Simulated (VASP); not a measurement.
Set up this calculation in VASP 6.6.1, as the native input.

* Task: single point
* Functional: revPBE
* Potentials or basis: VASP PAW PBE potentials, release 64 (Y_sv)
* Cutoff: 500 eV
* k mesh: 9 × 9 × 9
* Occupations: fermi-dirac, width 0.1 eV
* Spin: no spin polarisation
* Dipole correction: no
* Further INCAR settings: ALGO = Normal; EDIFF = 1e-06; NBANDS = 18

The structure of Y lies in POSCAR:

```
Y
1.0
    0.0000000000      3.7201389993      3.7201389993
    3.7201389993      0.0000000000      3.7201389993
    3.7201389993      3.7201389993      0.0000000000
Y
2
Direct
    0.1250000000      0.1250000000      0.1250000000
    0.8750000000      0.8750000000      0.8750000000
```

This isn't the form of Y at room conditions, which is hcp.

These files were run (other wordings do the same):

INCAR

```
SYSTEM = Y
PREC = Accurate ; ENCUT = 500
EDIFF = 1E-6 ; ISMEAR = -1
SIGMA = 0.1 ; LREAL = .False.
LASPH = .True. ; NELM = 120
ALGO = Normal ; ISIF = 2
LWAVE = .False. ; LCHARG = .False.
GGA = RE ; NBANDS = 18
GGA_COMPAT = .False.
```

KPOINTS

```
regular mesh
0
Gamma
  9 9 9
  0 0 0
```

Potentials or basis: VASP PAW PBE potentials, release 64 (Y_sv).

Command:

```console
$ cat potpaw_PBE.64/Y_sv/POTCAR > POTCAR
$ mpirun -np 1 vasp_std > vasp.out
```

Results of the run:

```json
{
 "Pressure": "-0.1 GPa",
 "Band gap on the k mesh": "zero (bands 11 and 12 overlap by 0.91 eV)"
}
```

Caveat: the PAW data sets were made with another functional, which shifts forces and pressure a little.

It took 33 s on 1 thread of Intel Xeon 8481C (shared host), peak memory 0.27 GiB.
